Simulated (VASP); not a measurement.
# Ag in VASP: single point with LDA

Aim: the single point of Ag with LDA.

Program: VASP 6.6.1. These are calculated values, not measurements. Logs are shortened: lines on timing, memory, paths and dates and some standing lists are left out, and cuts for length are marked.

**1. The cell of the first run**

The cell holds a molecule in a box, 1 atom: a = 15.000 Å, b = 15.500 Å, c = 16.000 Å, α = 90.00°, β = 90.00°, γ = 90.00°.

**2. Single point, LDA, collinear spin**

File INCAR:

```
ALGO = Normal ; EDIFF = 1E-6
ENCUT = 400 ; GGA_COMPAT = F
ISIF = 2 ; ISMEAR = 0
ISPIN = 2 ; ISYM = 0
LASPH = T ; LCHARG = F
LMAXMIX = 4 ; LORBIT = 11
LREAL = F ; LWAVE = F
MAGMOM = 1 ; NBANDS = 16
NELM = 200 ; NELMDL = -8
PREC = Accurate ; SIGMA = 0.005
```

File KPOINTS:

```
k-points
0
Gamma
  1 1 1
```

File POSCAR:

```
Ag
1.0
   15.0000000000      0.0000000000      0.0000000000
    0.0000000000     15.5000000000      0.0000000000
    0.0000000000      0.0000000000     16.0000000000
Ag
1
Direct
    0.5000000000      0.5000000000      0.5000000000
```

Potentials or basis: VASP PAW LDA potentials, release 64 (Ag).

Command:

```sh
cat potpaw_LDA.64/Ag/POTCAR > POTCAR
mpirun -np 1 vasp_gam > vasp.out
```

OUTCAR:

```text
EDIFF = 1E-6
   ENCUT = 400
   ISIF = 2
   ISMEAR = 0
   ISPIN = 2
   ISYM = 0
   LASPH = T
   LORBIT = 11
   LREAL = F
   NELM = 200
   NELMDL = -8
   PREC = Accurate

 ion  position               nearest neighbor table
   1  0.500  0.500  0.500-

IMPORTANT INFORMATION: All symmetrisations will be switched off!
NOSYMM: (Re-)initialisation of all symmetry stuff for point group C_1.

----------------------------------------------------------------------------------------

                                     Primitive cell

  volume of cell :    3720.0000

  direct lattice vectors                    reciprocal lattice vectors
    15.000000000  0.000000000  0.000000000     0.066666667  0.000000000  0.000000000
     0.000000000 15.500000000  0.000000000     0.000000000  0.064516129  0.000000000
     0.000000000  0.000000000 16.000000000     0.000000000  0.000000000  0.062500000

  length of vectors
    15.000000000 15.500000000 16.000000000     0.066666667  0.064516129  0.062500000

  position of ions in fractional coordinates (direct lattice)
     0.500000000  0.500000000  0.500000000

  ion indices of the primitive-cell ions
   primitive index   ion index
                 1           1

----------------------------------------------------------------------------------------

 KPOINTS: k-points

Automatic generation of k-mesh.
 Grid dimensions read from file:
 generate k-points for:    1    1    1

 Generating k-lattice:

  Cartesian coordinates                     Fractional coordinates (reciprocal lattice)
     0.066666667  0.000000000  0.000000000     1.000000000  0.000000000  0.000000000
     0.000000000  0.064516129  0.000000000     0.000000000  1.000000000  0.000000000
     0.000000000  0.000000000  0.062500000     0.000000000  0.000000000  1.000000000

  Length of vectors
     0.066666667  0.064516129  0.062500000

  Shift w.r.t. Gamma in fractional coordinates (k-lattice)
     0.000000000  0.000000000  0.000000000

 Subroutine IBZKPT returns following result:
 ===========================================

 Found      1 irreducible k-points:

 Following reciprocal coordinates:
            Coordinates               Weight
  0.000000  0.000000  0.000000      1.000000
   k-points           NKPTS =      1   k-points in BZ     NKDIM =      1   number of bands    NBANDS=     16
   number of dos      NEDOS =    301   number of ions     NIONS =      1
   total plane-waves  NPLWV = ******
   dimension x,y,z NGX =    98 NGY =  108 NGZ =  108
   dimension x,y,z NGXF=   196 NGYF=  216 NGZF=  216
   ions per type =               1
   NGX,Y,Z   is equivalent  to a cutoff of  10.86, 11.58, 11.22 a.u.
   NGXF,Y,Z  is equivalent  to a cutoff of  21.72, 23.17, 22.44 a.u.
 SYSTEM =  unknown system
   PREC   = accura    normal or accurate (medium, high low for compatibility)
   ISTART =      0    job   : 0-new  1-cont  2-samecut
   ICHARG =      2    charge: 1-file 2-atom 10-const
   ISPIN  =      2    spin polarized calculation?
   LNONCOLLINEAR =      F non collinear calculations
   LSORBIT =      F    spin-orbit coupling
   LASPH  =      T    aspherical Exc in radial PAW
   ENCUT  =  400.0 eV  29.40 Ry    5.42 a.u.  24.46 25.28 26.09*2*pi/ulx,y,z
   NELM   =    200;   NELMIN=  2; NELMDL= -8     # of ELM steps
   EDIFF  = 0.1E-05   stopping-criterion for ELM
   LREAL  =      F    real-space projection
   EDIFFG = 0.1E-04   stopping-criterion for IOM
   NSW    =      0    number of steps for IOM
   IBRION =     -1    ionic relax: 0-MD 1-quasi-New 2-CG
   NFREE  =      0    steps in history (QN), initial steepest desc. (CG)
   ISIF   =      2    stress and relaxation
   ISYM   =      0    0-nonsym 1-usesym 2-fastsym
   POTIM  = 0.5000    time-step for ionic-motion
   TEBEG  =    0.0;   TEEND  =   0.0 temperature during run
   PSTRESS=    0.0 pullay stress
   NELECT =      11.0000    total number of electrons
   NUPDOWN=      -1.0000    fix difference up-down
   EMIN   =  10.00;   EMAX   =-10.00  energy-range for DOS
   EFERMI =   0.00;   METHOD = LEGACY
   ISMEAR =     0;   SIGMA  =   0.01  broadening in eV -4-tet -1-fermi 0-gaus
   EFERMI_NEDOS =   21; number of points for ismear=-14 and -15
   IALGO  =     38    algorithm
   IMIX   =      4    mixing-type and parameters
     AMIX     =   0.40;   BMIX     =  1.00
     AMIX_MAG =   1.60;   BMIX_MAG =  1.00
  volume/ion in A,a.u.               =    3720.00     25103.80
  Fermi-wavevector in a.u.,A,eV,Ry     =   0.234977  0.444042  0.751233  0.055214
  Thomas-Fermi vector in A             =   1.033633
   LORBIT       =     11    0 simple, 1 ext, 2 COOP (PROOUT), +10 PAW based schemes
   GGA     = CA    functional components
   LHFCALC =     F    Hartree Fock is set to
   AEXX    =    0.0000 exact exchange contribution
   IVDW    =     0    specifies the selected vdW correction
   LEPSILON=     F    determine dielectric tensor
   LRPA    =     F    only Hartree local field effects (RPA)
 spin polarized calculation
 Gauss-broadening in eV      SIGMA  =   0.01
  energy-cutoff  :      400.00
  volume of cell :     3720.00
 maximum number of plane-waves:     33758
 NGX is ok and might be reduce to    98

 number of electron      10.9999997 magnetization       1.0000000

 Free energy of the ion-electron system (eV)
  ---------------------------------------------------
  ext. energy  EPLUGINS =         0.00000000
  ---------------------------------------------------
  free energy    TOTEN  =        -0.15033425 eV

  energy without entropy =       -0.15033425  energy(sigma->0) =       -0.15033425

 E-fermi :  -4.8400     XC(G=0):  -0.2898

 val. band max:       -4.8888470770   @ k =   0.0000   0.0000   0.0000
 cond. band min:      -4.2795209722   @ k =   0.0000   0.0000   0.0000
 fundamental gap:      0.6093261048
 Fermi energy:        -4.8400368682

 spin component 1

 k-point     1 :       0.0000    0.0000    0.0000
  band No.  band energies     occupation
      1      -7.6619      1.00000
      2      -7.6619      1.00000
      3      -7.6618      1.00000
      4      -7.6618      1.00000
      5      -7.6618      1.00000
      6      -4.8888      1.00000
[... 8 lines left out ...]
     15       0.6741      0.00000
     16       0.7157      0.00000
 Fermi energy:        -4.8400368682

 spin component 2

 k-point     1 :       0.0000    0.0000    0.0000
  band No.  band energies     occupation
      1      -7.4882      1.00000
      2      -7.4882      1.00000
      3      -7.4882      1.00000
      4      -7.4882      1.00000
      5      -7.4881      1.00000
      6      -4.2795      0.00000
[... 8 lines left out ...]
     15       0.7096      0.00000
     16       0.7500      0.00000

------------------------ aborting loop because EDIFF is reached ----------------------------------------

  FORCE on cell =-STRESS in cart. coord.  units (eV):
  Direction    XX          YY          ZZ          XY          YZ          ZX
  --------------------------------------------------------------------------------------
  -------------------------------------------------------------------------------------
  Total       -0.0539339     -0.0539815     -0.0556557      0.0000000     -0.0000000      0.0000000
  in kB       -0.0232289     -0.0232494     -0.0239705      0.0000000     -0.0000000      0.0000000
  external PRESSURE =      -0.0234830 kB  Pullay stress =       0.0000000 kB

 VOLUME and BASIS-vectors are now :
 -----------------------------------------------------------------------------
  energy-cutoff  :      400.00
  volume of cell :     3720.00
      direct lattice vectors                 reciprocal lattice vectors
    15.000000000  0.000000000  0.000000000     0.066666667  0.000000000  0.000000000
     0.000000000 15.500000000  0.000000000     0.000000000  0.064516129  0.000000000
     0.000000000  0.000000000 16.000000000     0.000000000  0.000000000  0.062500000

 POSITION                                       TOTAL-FORCE (eV/Angst)
 -----------------------------------------------------------------------------------
      7.50000      7.75000      8.00000         0.000000      0.000000      0.000000
 -----------------------------------------------------------------------------------
    total drift:                                0.000000      0.000000      0.000000

  FREE ENERGIE OF THE ION-ELECTRON SYSTEM (eV)
  ---------------------------------------------------
  free  energy   TOTEN  =        -0.1503342526 eV

  energy  without entropy=       -0.1503342526  energy(sigma->0) =       -0.15033425

 total charge

# of ion       s       p       d       tot
------------------------------------------
    1        0.375   0.000   9.331   9.706

 magnetization (x)

# of ion       s       p       d       tot
------------------------------------------
    1        0.375   0.000  -0.019   0.356
```

It took 3.8 min on 1 thread of Intel Xeon 8481C, shared host; peak memory 1.3 GiB.

Results:

```
Free energy                                           : -0.1503 eV
Gap between the frontier levels                       : 0.61 eV
Net moment                                            : 1.00 μB per cell
Site moments                                          : Ag +0.36 μB
Valence electrons inside the program's atomic spheres : Ag 9.71
```
